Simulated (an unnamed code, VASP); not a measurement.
**F: VASP beside the unnamed code**

```
F
1.0
     2.94398   -1.87118    0.31069
     2.94398    1.87118    0.31069
    -0.87332    0.00000    7.04816
F
4
Direct
  0.91386 0.58555 0.07726
  0.41445 0.08614 0.42274
  0.08614 0.41445 0.92274
  0.58555 0.91386 0.57726
```

Alike in both runs: task single point; functional PBE; dispersion D3(BJ); k mesh 8 × 8 × 4; occupations gaussian, width 0.05 eV; no spin polarisation.

|  | VASP | unnamed code |
| --- | --- | --- |
| version | VASP 6.6.1 | unnamed code |
| potentials or method | VASP PAW PBE potentials, release 64 (F) | scalar-relativistic, plane waves, PAW |
| plane-wave cutoff (eV) | 520 | 520 |
| valence electrons in the cell | 28 | 28 |

VASP gave:

```
gap on the k mesh at the Fermi level (eV)                     : 5.16
least direct gap on the mesh (eV)                             : 5.16
pressure (GPa)                                                : 14.3
traceless stress, the component that is largest in VASP (GPa) : 18.05
rms of the force components (eV/Å)                            : 5.034
```

**Question.** What did the unnamed code give for the same quantities?

**Answer.** gap on the k mesh at the Fermi level (eV): 5.26; least direct gap on the mesh (eV): 5.26; pressure (GPa): 13.2; traceless stress, the component that is largest in VASP (GPa): 16.11; rms of the force components (eV/Å): 4.496.

Atom by atom the forces differ by 0.538 eV/Å (rms over components).

Time and hardware:

- unnamed code: 4.9 s of wall time on 1 thread of an Arm Neoverse V2, started by `dft run input.yaml --threads 1 --pin off --max-ram 2048MiB --backend cpu --events-out ev --progress --plain --runs-dir out`.

Each run was timed once on a host shared with other jobs, which can slow it. A run may also have computed things that aren't shown. The unnamed code was a development build. These times show the scale of the cost.
